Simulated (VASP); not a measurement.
A run of VASP 6.6.1 is set up as follows.

INCAR

```
SYSTEM = Co
ALGO     = Normal         ! electronic algorithm
EDIFF    = 1E-6           ! SCF threshold, eV
ENCUT    = 520            ! plane-wave cutoff, eV
GGA      = PE             ! functional
ISIF     = 2              ! what is computed and relaxed
ISMEAR   = -1             ! smearing method
LASPH    = .True.         ! aspherical terms in the spheres
LCHARG   = .False.        ! write CHGCAR
LREAL    = .False.        ! projectors in reciprocal space
LWAVE    = .False.        ! write WAVECAR
NBANDS   = 16             ! bands
NELM     = 60             ! most SCF steps
PREC     = Accurate       ! precision mode
SIGMA    = 0.1            ! smearing width, eV
```

Contents of KPOINTS:

```
k-points
0
Gamma
  24 24 13
  0 0 0
```

The input POSCAR:

```
Co
1.0
    2.3910064264      0.0000000000      0.0000000000
   -1.1955032132      2.0706723059      0.0000000000
    0.0000000000      0.0000000000      3.8521233274
Co
2
Direct
    0.3333333333      0.6666666667      0.2500000000
    0.6666666667      0.3333333333      0.7500000000
```

Potentials or basis: VASP PAW PBE potentials, release 64 (Co).

Launch:

```console
$ cat potpaw_PBE.64/Co/POTCAR > POTCAR
$ mpirun -np 1 vasp_std > vasp.out
```

**Question.** Predict the pressure.

**Answer.** 24.4 GPa.

**Question.** What does it give for the band gap on the k mesh?

**Answer.** Zero (band 9 reaches 12.65 eV, above the bottom of band 10 at 10.91 eV).

Stress tensor (GPa, compression positive):
```
24.20  0.00  0.00
 0.00 24.20  0.00
 0.00  0.00 24.68
```

Caveat: the run has no spin polarisation. Spin polarisation is off, so any magnetic state and its effect on volume and gap are missing.

Timing: the PBE single point behind this (2 atoms in its input) needed 40 s of wall time on one MPI rank of Intel Xeon 6975P-C (Granite Rapids). The host was shared with other jobs.
